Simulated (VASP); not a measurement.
Ti2H:

```
Ti H
1.0
     4.22920    0.00000    0.00000
     0.00000    4.22920    0.00000
     0.00000    0.00000    4.22920
Ti H
4 2
Direct
  0.25000 0.75000 0.25000
  0.75000 0.25000 0.25000
  0.25000 0.25000 0.75000
  0.75000 0.75000 0.75000
  0.00000 0.00000 0.00000
  0.50000 0.50000 0.50000
```

```yaml
Program: VASP 6.6.1
Task: relaxation of volume and atoms at fixed shape
Functional: LDA
Potentials_or_basis: VASP PAW LDA potentials, release 64 (Ti_sv, H)
Cutoff: 500 eV
k_mesh: 4 × 4 × 4
Occupations: fermi-dirac, width 0.02 eV
Spin: no spin polarisation
```

At the start: pressure -7.7 GPa; volume 12.61 Å³/atom.

Problem. How do energy, volume and symmetry change on relaxing?

Solution. Over 3 steps the energy falls by 19.6 meV/atom and the volume is 11.83 Å³/atom (-6.2 %); space group Pn-3m (No. 224, to 0.1 Å) before and after.

Step by step:
```csv
step,energy change (eV),largest force (eV/Å),pressure (GPa),volume (Å³)
1,0.0000,0.0000,-7.70,75.64
2,-0.0983,0.0000,3.62,69.21
3,-0.1179,0.0000,0.01,70.97
```

Final structure:
```xyz
6
Lattice="4.1403 0.0000 0.0000 0.0000 4.1403 0.0000 0.0000 0.0000 4.1403" Properties=species:S:1:pos:R:3 pbc="T T T"
Ti    1.0351    3.1052    1.0351
Ti    3.1052    1.0351    1.0351
Ti    1.0351    1.0351    3.1052
Ti    3.1052    3.1052    3.1052
H     0.0000    0.0000    0.0000
H     2.0702    2.0702    2.0702
```

Caveat: the k points lie up to 0.38 Å⁻¹ apart in the final cell, too coarse for converged energies and pressures of a metal.

Time and hardware: the LDA cell relaxation behind this (6 atoms in its input) needed 94 s (wall time) on one MPI rank of Intel Xeon (Emerald Rapids). Command: `mpirun -np 1 vasp_std > vasp.out`. The host was shared with other jobs, which can slow a run.
